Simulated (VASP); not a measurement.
Mg3Cd2Te3:

```
CELL_PARAMETERS angstrom
4.78933 0.00000 0.00000
-2.39467 4.14768 0.00000
0.00000 0.00000 11.38542
ATOMIC_POSITIONS crystal
Mg 0.00000 0.00000 0.29697
Mg 0.00000 0.00000 0.70303
Mg 0.00000 0.00000 0.00000
Cd 0.33333 0.66667 0.50000
Cd 0.66667 0.33333 0.50000
Te 0.33333 0.66667 0.00000
Te 0.66667 0.33333 0.00000
Te 0.00000 0.00000 0.50000
```

The cell was generated, and may not be a known phase.

| Quantity | Value |
| --- | --- |
| Program | VASP 6.6.1 |
| Task | relaxation of cell and atoms |
| Functional | PBE |
| Potentials or basis | VASP PAW PBE potentials, release 64 (Mg, Cd, Te) |
| Cutoff | 600 eV |
| k mesh | 4 × 4 × 2 |
| Occupations | gaussian, width 0.2 eV |
| Spin | no spin polarisation |

At the start: pressure 19.2 GPa; volume 28.27 Å³/atom.

Q: How do energy, volume and symmetry change on relaxing?

A: Over 10 steps the energy falls by 715.0 meV/atom and the volume is 38.96 Å³/atom (+37.8 %); space group P6/mmm (No. 191, to 0.1 Å) before and after.

Step by step:
```csv
step,energy change (eV),largest force (eV/Å),pressure (GPa),volume (Å³)
1,0.0000,5.2821,19.17,226.17
2,-5.1782,0.5927,-0.95,355.62
3,-5.1815,0.8850,0.05,330.39
4,-5.2035,0.7462,-0.42,341.50
5,-5.2758,0.7291,-0.37,336.95
6,-5.4779,0.6315,-0.13,323.45
7,-5.6709,0.0624,0.89,297.18
8,-5.6918,0.3380,0.28,306.89
9,-5.7008,0.1862,0.49,303.51
10,-5.7198,0.0603,0.03,311.72
```

Final structure:
```cif
data_structure
_symmetry_space_group_name_H-M 'P 1'
_symmetry_Int_Tables_number 1
_cell_length_a 5.5888
_cell_length_b 5.5888
_cell_length_c 11.5239
_cell_angle_alpha 90.000
_cell_angle_beta 90.000
_cell_angle_gamma 120.000
_cell_volume 311.72
loop_
_atom_site_label
_atom_site_type_symbol
_atom_site_fract_x
_atom_site_fract_y
_atom_site_fract_z
_atom_site_occupancy
Mg1 Mg 0.00000 0.00000 0.24473 1
Mg2 Mg 0.00000 0.00000 0.75527 1
Mg3 Mg 0.00000 0.00000 0.00000 1
Cd1 Cd 0.33333 0.66667 0.50000 1
Cd2 Cd 0.66667 0.33333 0.50000 1
Te1 Te 0.33333 0.66667 0.00000 1
Te2 Te 0.66667 0.33333 0.00000 1
Te3 Te 0.00000 0.00000 0.50000 1
```

Caveat: the k points lie up to 0.32 Å⁻¹ apart in the final cell; the volume moved by over 15 % at a fixed basis, so the end points are rough; the relaxation stopped at a loose force limit of 0.08 eV/Å, so its end isn't a converged minimum.

Run time: the PBE cell relaxation behind this (8 atoms in its input) took 11 min on one MPI rank of Intel Xeon Platinum 8559C (Emerald Rapids). Launch command: `mpirun -np 1 vasp_std > vasp.out`. The host was shared, so the time is rough.
